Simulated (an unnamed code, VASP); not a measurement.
# H: VASP beside the unnamed code

```
H
1.0
    10.00000    0.00000    0.00000
     0.00000   10.30000    0.00000
     0.00000    0.00000   10.60000
H
2
Direct
  0.50000 0.48544 0.43631
  0.50000 0.48544 0.50709
```

Alike in both runs: task relaxation of the atoms; functional HSE06; k mesh 1 × 1 × 1; occupations gaussian, width 0.01 eV; no spin polarisation.

|  | VASP | unnamed code |
| --- | --- | --- |
| version | VASP 6.6.1 | unnamed code |
| potentials or method | VASP PAW PBE potentials, release 64 (H) | scalar-relativistic, plane waves, PAW |
| plane-wave cutoff (eV) | 450 | 420 |
| valence electrons in the cell | 2 | 2 |

The unnamed code gave:

```
gap on the k mesh at the Fermi level, each at its own relaxed structure (eV) : 11.41
```

Problem. What did VASP give for the same quantities?

Solution. gap on the k mesh at the Fermi level, each at its own relaxed structure (eV): 11.43.

Cost of the runs:

- unnamed code: 11 s of wall time on 2 threads of an Intel Xeon Platinum 8488C (Sapphire Rapids), started by `dft run input.yaml --threads 2 --pin off --max-ram 6144MiB --backend cpu --events-out ev --progress --plain --runs-dir out`.

Each run was timed once on a shared host, so it is rough. The unnamed code's time covers its whole relaxation, of 3 steps. The unnamed code was a development build. These times show the scale of the cost.
